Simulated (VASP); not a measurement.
# GaO (P6_3/mmc) in VASP: relaxation of cell and atoms with PBE

Aim: the relaxation of cell and atoms of GaO with PBE.

All numbers are computed with VASP 6.6.1; they aren't measurements. Logs are shortened: lines on timing, memory, paths and dates and some standing lists are left out, and cuts for length are marked.

### 1 The cell of the first run

Symmetry: P6_3/mmc, No. 194, hexagonal system. The conventional cell has a = 2.881 Å, b = 2.881 Å, c = 7.653 Å, α = 90.00°, β = 90.00°, γ = 120.00°. Within 2.2 Å of Ga (site symmetry -6m2) lie 3 O at 1.66 Å. Within 2.2 Å of O (site symmetry -6m2) lie 3 Ga at 1.66 Å.

The cell was generated, and may not be a known phase.

### 2 Relaxation of cell and atoms, PBE

The input, INCAR:

```
PREC     = Accurate       # precision mode
ENCUT    = 1340           # plane-wave cutoff, eV
EDIFF    = 1E-7           # SCF threshold, eV
ISMEAR   = 0              # smearing method
SIGMA    = 0.1            # smearing width, eV
LREAL    = False          # projectors in reciprocal space
LASPH    = True           # aspherical terms in the spheres
NELM     = 120            # most SCF steps
ALGO     = Normal         # electronic algorithm
ISIF     = 3              # what is computed and relaxed
LWAVE    = False          # write WAVECAR
LCHARG   = False          # write CHGCAR
GGA      = PE             # functional
IBRION   = 2              # ionic algorithm
NSW      = 90             # ionic steps
EDIFFG   = -0.04          # ionic threshold
GGA_COMPAT= False        
NELMIN   = 4
```

The input, KPOINTS:

```
regular mesh
0
Gamma
  6 6 2
```

The input, POSCAR:

```
GaO
1.0
    2.8810889900      0.0000000000      0.0000000000
   -1.4405445000      2.4950962600      0.0000000000
    0.0000000000      0.0000000000      7.6526044600
Ga O
2 2
Direct
    0.3333333300      0.6666666700      0.2500000000
    0.6666666700      0.3333333300      0.7500000000
    0.3333333300      0.6666666700      0.7500000000
    0.6666666700      0.3333333300      0.2500000000
```

Potentials or basis: VASP PAW PBE potentials, release 64 (Ga_d, O_h).

The run is started by

```console
$ cat potpaw_PBE.64/Ga_d/POTCAR potpaw_PBE.64/O_h/POTCAR > POTCAR
$ mpirun -np 1 vasp_std > vasp.out
```

OUTCAR:

```text
PREC = Accurate
   ENCUT = 1340
   EDIFF = 1E-7
   ISMEAR = 0
   LREAL = False
   LASPH = True
   NELM = 120
   ISIF = 3
   GGA = PE
   IBRION = 2
   NSW = 90
   EDIFFG = -0.04
   NELMIN = 4

 ion  position               nearest neighbor table
   1  0.333  0.667  0.250-   4 1.66   4 1.66   4 1.66
   2  0.667  0.333  0.750-   3 1.66   3 1.66   3 1.66
   3  0.333  0.667  0.750-   2 1.66   2 1.66   2 1.66
   4  0.667  0.333  0.250-   1 1.66   1 1.66   1 1.66

  LATTYP: Found a hexagonal cell.
 ALAT       =     2.8810889900
 C/A-ratio  =     2.6561499789

  Lattice vectors:

 A1 = (   2.8810889900,   0.0000000000,   0.0000000000)
 A2 = (  -1.4405445000,   2.4950962600,   0.0000000000)
 A3 = (   0.0000000000,   0.0000000000,   7.6526044600)

Analysis of symmetry for initial positions (statically):
=====================================================================
 Subroutine PRICEL returns:
 Original cell was already a primitive cell.

 Routine SETGRP: Setting up the symmetry group for a
 hexagonal supercell.

 Subroutine GETGRP returns: Found 24 space group operations
 (whereof 12 operations were pure point group operations)
 out of a pool of 24 trial point group operations.

The static configuration has the point symmetry D_3d.
 The point group associated with its full space group is D_6h.

Analysis of symmetry for dynamics (positions and initial velocities):
=====================================================================
 Subroutine PRICEL returns:
 Original cell was already a primitive cell.

 Routine SETGRP: Setting up the symmetry group for a
 hexagonal supercell.

 Subroutine GETGRP returns: Found 24 space group operations
 (whereof 12 operations were pure point group operations)
 out of a pool of 24 trial point group operations.

The dynamic configuration has the point symmetry D_3d.
 The point group associated with its full space group is D_6h.

 Subroutine INISYM returns: Found 24 space group operations
 (whereof 12 operations are pure point group operations),
 and found     1 'primitive' translations

----------------------------------------------------------------------------------------

                                     Primitive cell

  volume of cell :      55.0115

  direct lattice vectors                    reciprocal lattice vectors
     2.881088990  0.000000000  0.000000000     0.347090980  0.200393071  0.000000000
    -1.440544500  2.495096260  0.000000000     0.000000000  0.400786140  0.000000000
     0.000000000  0.000000000  7.652604460     0.000000000  0.000000000  0.130674466

  length of vectors
     2.881088990  2.881088996  7.652604460     0.400786141  0.400786140  0.130674466

  position of ions in fractional coordinates (direct lattice)
     0.333333330  0.666666670  0.250000000
     0.666666670  0.333333330  0.750000000
     0.333333330  0.666666670  0.750000000
     0.666666670  0.333333330  0.250000000

  ion indices of the primitive-cell ions
   primitive index   ion index
                 1           1
                 2           2
                 3           3
                 4           4

----------------------------------------------------------------------------------------

 KPOINTS: regular mesh

Automatic generation of k-mesh.
 Grid dimensions read from file:
 generate k-points for:    6    6    2

 Generating k-lattice:

  Cartesian coordinates                     Fractional coordinates (reciprocal lattice)
     0.057848497  0.033398845  0.000000000     0.166666667  0.000000000  0.000000000
     0.000000000  0.066797690  0.000000000     0.000000000  0.166666667  0.000000000
     0.000000000  0.000000000  0.065337233     0.000000000  0.000000000  0.500000000

  Length of vectors
     0.066797690  0.066797690  0.065337233

  Shift w.r.t. Gamma in fractional coordinates (k-lattice)
     0.000000000  0.000000000  0.000000000

 Subroutine IBZKPT returns following result:
 ===========================================

 Found     14 irreducible k-points:

 Following reciprocal coordinates:
            Coordinates               Weight
  0.000000  0.000000  0.000000      1.000000
  0.166667  0.000000  0.000000      6.000000
  0.333333  0.000000  0.000000      6.000000
  0.500000  0.000000  0.000000      3.000000
  0.166667  0.166667  0.000000      6.000000
  0.333333  0.166667  0.000000     12.000000
  0.333333  0.333333  0.000000      2.000000
  0.000000  0.000000  0.500000      1.000000
  0.166667  0.000000  0.500000      6.000000
  0.333333  0.000000  0.500000      6.000000
  0.500000  0.000000  0.500000      3.000000
  0.166667  0.166667  0.500000      6.000000
  0.333333  0.166667  0.500000     12.000000
  0.333333  0.333333  0.500000      2.000000
   k-points           NKPTS =     14   k-points in BZ     NKDIM =     14   number of bands    NBANDS=     23
   number of dos      NEDOS =    301   number of ions     NIONS =      4
   total plane-waves  NPLWV = 124416
   dimension x,y,z NGX =    36 NGY =   36 NGZ =   96
   dimension x,y,z NGXF=    72 NGYF=   72 NGZF=  192
   ions per type =               2   2
   NGX,Y,Z   is equivalent  to a cutoff of  20.77, 20.77, 20.86 a.u.
   NGXF,Y,Z  is equivalent  to a cutoff of  41.55, 41.55, 41.71 a.u.
 SYSTEM =  unknown system
   PREC   = accura    normal or accurate (medium, high low for compatibility)
   ISTART =      0    job   : 0-new  1-cont  2-samecut
   ICHARG =      2    charge: 1-file 2-atom 10-const
   ISPIN  =      1    spin polarized calculation?
   LNONCOLLINEAR =      F non collinear calculations
   LSORBIT =      F    spin-orbit coupling
   LASPH  =      T    aspherical Exc in radial PAW
   ENCUT  = 1340.0 eV  98.49 Ry    9.92 a.u.   8.60  8.60 22.84*2*pi/ulx,y,z
   NELM   =    120;   NELMIN=  4; NELMDL= -5     # of ELM steps
   EDIFF  = 0.1E-06   stopping-criterion for ELM
   LREAL  =      F    real-space projection
   EDIFFG = -.4E-01   stopping-criterion for IOM
   NSW    =     90    number of steps for IOM
   IBRION =      2    ionic relax: 0-MD 1-quasi-New 2-CG
   NFREE  =      1    steps in history (QN), initial steepest desc. (CG)
   ISIF   =      3    stress and relaxation
   ISYM   =      2    0-nonsym 1-usesym 2-fastsym
   POTIM  = 0.5000    time-step for ionic-motion
   TEBEG  =    0.0;   TEEND  =   0.0 temperature during run
   PSTRESS=    0.0 pullay stress
   NELECT =      38.0000    total number of electrons
   NUPDOWN=      -1.0000    fix difference up-down
   EMIN   =  10.00;   EMAX   =-10.00  energy-range for DOS
   EFERMI =   0.00;   METHOD = LEGACY
   ISMEAR =     0;   SIGMA  =   0.10  broadening in eV -4-tet -1-fermi 0-gaus
   EFERMI_NEDOS =   21; number of points for ismear=-14 and -15
   IALGO  =     38    algorithm
   IMIX   =      4    mixing-type and parameters
     AMIX     =   0.40;   BMIX     =  1.00
     AMIX_MAG =   1.60;   BMIX_MAG =  1.00
  volume/ion in A,a.u.               =      13.75        92.81
  Fermi-wavevector in a.u.,A,eV,Ry     =   1.447166  2.734747 28.494529  2.094289
  Thomas-Fermi vector in A             =   2.565152
   LORBIT       =      0    0 simple, 1 ext, 2 COOP (PROOUT), +10 PAW based schemes
   GGA     = PE    functional components
   LHFCALC =     F    Hartree Fock is set to
   AEXX    =    0.0000 exact exchange contribution
   IVDW    =     0    specifies the selected vdW correction
   LEPSILON=     F    determine dielectric tensor
   LRPA    =     F    only Hartree local field effects (RPA)
 conjugate gradient relaxation of ions
 non-spin polarized calculation
 Gauss-broadening in eV      SIGMA  =   0.10
  energy-cutoff  :     1340.00
  volume of cell :       55.01
 maximum number of plane-waves:      6159
 NGX is ok and might be reduce to    36

--------------------------------------- Ionic step        1  -------------------------------------------

 number of electron      37.9999998 magnetization

 Free energy of the ion-electron system (eV)
  ---------------------------------------------------
  ext. energy  EPLUGINS =         0.00000000
  ---------------------------------------------------
  free energy    TOTEN  =       -14.12795428 eV

  energy without entropy =      -14.11801139  energy(sigma->0) =      -14.12298283

 E-fermi :   7.3606     XC(G=0): -10.4192

 val. band max:        7.3025047563   @ k =   0.1667   0.0000   0.0000
 cond. band min:       7.4077537370   @ k =   0.1667   0.1667   0.0000
 fundamental gap:      0.1052489807
 Fermi energy:         7.3606418284

 k-point     1 :       0.0000    0.0000    0.0000
  band No.  band energies     occupation
      1     -18.5664      2.00000
      2     -18.5309      2.00000
      3     -11.3623      2.00000
      4     -11.3623      2.00000
      5     -11.3623      2.00000
      6     -11.3623      2.00000
[... 388 lines left out ...]
  energy  without entropy=      -14.1180113928  energy(sigma->0) =      -14.12298283

--------------------------------------- Ionic step        2  -------------------------------------------

 number of electron      37.9999991 magnetization

 E-fermi :  -0.7192     XC(G=0):  -7.1396

 val. band max:       -0.7202121251   @ k =   0.3333   0.0000   0.0000
 cond. band min:      -0.6087345185   @ k =   0.5000   0.0000   0.0000
 fundamental gap:      0.1114776067
 Fermi energy:        -0.7191762550

 k-point     1 :       0.0000    0.0000    0.0000
  band No.  band energies     occupation
      1     -17.1097      2.00000
      2     -17.0848      2.00000
      3     -15.1260      2.00000
      4     -15.1260      2.00000
      5     -15.1237      2.00000
      6     -15.1237      2.00000
[... 422 lines left out ...]
  FREE ENERGIE OF THE ION-ELECTRON SYSTEM (eV)
  ---------------------------------------------------
  free  energy   TOTEN  =       -19.3985184993 eV

  energy  without entropy=      -19.3912710107  energy(sigma->0) =      -19.39489475

[... ionic steps 4 to 9 ...]

--------------------------------------- Ionic step       10  -------------------------------------------

 number of electron      38.0000002 magnetization

------------------------ aborting loop because EDIFF is reached ----------------------------------------

  FORCE on cell =-STRESS in cart. coord.  units (eV):
  Direction    XX          YY          ZZ          XY          YZ          ZX
  --------------------------------------------------------------------------------------
  -------------------------------------------------------------------------------------
  Total        0.2397349      0.2397349      0.0396050     -0.0000000     -0.0000000      0.0000000
  in kB        5.6885586      5.6885586      0.9397683     -0.0000000     -0.0000000      0.0000000
  external PRESSURE =       4.1056285 kB  Pullay stress =       0.0000000 kB
[... 61 lines left out ...]
  energy  without entropy=      -19.4274306229  energy(sigma->0) =      -19.43232884

--------------------------------------- Ionic step       12  -------------------------------------------

 number of electron      38.0000001 magnetization

 Free energy of the ion-electron system (eV)
  ---------------------------------------------------
  ext. energy  EPLUGINS =         0.00000000
  ---------------------------------------------------
  free energy    TOTEN  =       -19.44187895 eV

  energy without entropy =      -19.43312946  energy(sigma->0) =      -19.43750420

 E-fermi :   4.4915     XC(G=0):  -9.5713

 val. band max:        4.4670762633   @ k =   0.5000   0.0000   0.5000
 cond. band min:       4.5851834225   @ k =   0.3333   0.1667   0.0000
 fundamental gap:      0.1181071592
 Fermi energy:         4.4914511730

 k-point     1 :       0.0000    0.0000    0.0000
  band No.  band energies     occupation
      1     -16.2233      2.00000
      2     -16.0875      2.00000
      3     -11.5910      2.00000
      4     -11.5910      2.00000
      5     -11.5900      2.00000
      6     -11.5900      2.00000
[... 384 lines left out ...]
  FREE ENERGIE OF THE ION-ELECTRON SYSTEM (eV)
  ---------------------------------------------------
  free  energy   TOTEN  =       -19.4418789494 eV

  energy  without entropy=      -19.4331294573  energy(sigma->0) =      -19.43750420

 reached required accuracy - stopping structural energy minimisation
```

Run time: 12 min. Hardware: 1 thread of AMD EPYC 7R13 (Zen 3), shared host; peak memory 0.38 GiB.

What came out:

```
Free energy                           : -19.4419 eV
Relaxed volume                        : 16.90 Å³/atom
Relaxed cell                          : a = 3.443 Å, b = 3.443 Å, c = 6.583 Å, α = 90.00°, β = 90.00°, γ = 120.00°
Space group after relaxing (to 0.1 Å) : P6_3/mmc (No. 194)
Energy gained by relaxing             : 1328.5 meV/atom
Ionic steps                           : 12
Pressure after relaxing               : 0.1 GPa
Band gap on the k mesh                : zero (bands 19 and 20 overlap by 4.74 eV)
```

Step by step:
```csv
step,energy change (eV),largest force (eV/Å),pressure (GPa),volume (Å³)
1,0.0000,0.0000,72.28,55.01
2,-1.9477,0.0000,-14.24,115.86
3,-5.2706,0.0000,-1.97,80.02
4,-5.2820,0.0000,-1.04,79.08
5,-5.2850,0.0000,-0.16,78.26
6,-5.2859,0.0000,-0.16,78.03
7,-5.2884,0.0000,-0.14,77.33
8,-5.2933,0.0000,-0.15,75.93
9,-5.3026,0.0000,-0.13,73.14
10,-5.3135,0.0000,0.41,67.52
11,-5.3093,0.0000,-1.11,67.85
12,-5.3139,0.0000,0.06,67.60
```

Final structure:
```cif
data_structure
_symmetry_space_group_name_H-M 'P 1'
_symmetry_Int_Tables_number 1
_cell_length_a 3.4433
_cell_length_b 3.4433
_cell_length_c 6.5835
_cell_angle_alpha 90.000
_cell_angle_beta 90.000
_cell_angle_gamma 120.000
_cell_volume 67.60
loop_
_atom_site_label
_atom_site_type_symbol
_atom_site_fract_x
_atom_site_fract_y
_atom_site_fract_z
_atom_site_occupancy
Ga1 Ga 0.33333 0.66667 0.25000 1
Ga2 Ga 0.66667 0.33333 0.75000 1
O1 O 0.33333 0.66667 0.75000 1
O2 O 0.66667 0.33333 0.25000 1
```

Caveat: the k points lie up to 0.48 Å⁻¹ apart in the final cell, too coarse for converged energies and pressures of a metal; the volume moved by over 15 % at a fixed basis, so the end points are rough.

The gap in the log of VASP goes by the Fermi energy; the results here count the filled bands.